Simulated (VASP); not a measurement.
A run of VASP 6.6.1 is set up as follows.

Contents of INCAR:

```
PREC = Accurate
ENCUT = 520
EDIFF = 1E-6
ISMEAR = 0
SIGMA = 0.15
LREAL = False
LASPH = True
NELM = 60
ALGO = Fast
ISIF = 2
LWAVE = False
LCHARG = False
GGA = PE
NBANDS = 10
```

Contents of KPOINTS:

```
Automatic mesh
0
Gamma
  12 12 12
```

Contents of POSCAR:

```
Rb
1.0
   -2.7360457258      3.1329850021      2.8352805449
    2.7360457258     -3.1329850021      2.8352805449
    2.5375760877      2.9345153640     -2.8352805449
Rb
1
Direct
    0.0000000000      0.0000000000      0.0000000000
```

Potentials or basis: VASP PAW PBE potentials, release 64 (Rb_sv).

Launch:

```bash
$ cat potpaw_PBE.64/Rb_sv/POTCAR > POTCAR
$ mpirun -np 1 vasp_std > vasp.out
```

(1) What does it give for the band gap on the k mesh?

(2) Estimate the pressure.

## Answers

(1) zero (an odd number of electrons rules out a gap without spin polarisation).

(2) 0.0 GPa.

Caveat: the cell differs from its parent crystal (engineering shear strain xy -0.0700, strain +e along x and -e along y -0.0700).

Time and hardware: the PBE single point behind this took 6.5 min (wall time) on one MPI rank of Intel Xeon Platinum 8488C (Sapphire Rapids). The host was shared with other jobs, which can slow a run.
